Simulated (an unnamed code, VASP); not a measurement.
Two plane-wave programs on CaGaF3

```
Ca Ga F
1.0
    -0.00084   -0.00735    5.29427
     6.40406   -0.00619   -0.00129
     0.00589    5.23098    0.01106
Ca Ga F
2 2 6
Direct
  0.47728 0.00004 0.05131
  0.52276 0.50000 0.55124
  0.02508 0.49993 0.14099
  0.97497 0.00002 0.64044
  0.66978 0.78453 0.75668
  0.33006 0.71546 0.25683
  0.17945 0.50002 0.79475
  0.33005 0.28448 0.25688
  0.66987 0.21555 0.75667
  0.82069 0.99996 0.29421
```

Change from the starting cell: cell x1, atoms moved at random (sigma 0.15 Å) and cell strained at random (1.5 %), then relaxed without symmetry.

Alike in both runs: functional PBE; k mesh 4 × 2 × 2; occupations gaussian, width 0.1 eV; no spin polarisation.

The unnamed code relaxed the structure, and its values are those at the end. VASP's run is a single point on that final structure, the one shown.

```csv
,VASP,unnamed code
version,VASP 6.6.1,unnamed code
potentials or method,"VASP PAW PBE potentials, release 64 (Ca_sv, Ga_d, F), cutoff 520 eV","scalar-relativistic, plane waves, PAW"
valence electrons in the cell,88,88
```

The unnamed code gave:

```
gap on the k mesh at the Fermi level (eV) : 3.58
least direct gap on the mesh (eV)         : 3.83
pressure (GPa)                            : 0.0
rms of the force components (eV/Å)        : 0.003
```

Task: What did VASP give for the same quantities?

Result: gap on the k mesh at the Fermi level (eV): 3.57; least direct gap on the mesh (eV): 3.82; pressure (GPa): 0.2; rms of the force components (eV/Å): 0.029.

The k mesh is coarse, so the values compare programs but aren't converged.

Time and hardware:

- unnamed code: 259 s of wall time on 1 thread of an Intel Xeon at 2.7 GHz, started by `dft run input.yaml --threads 1 --pin off --max-ram 2560MiB --backend cpu --events-out ev --progress --plain --runs-dir out`.

Each time is that of a single run on a shared host, so it is rough. The unnamed code's time covers its whole relaxation, of 25 steps. The unnamed code was a development build.
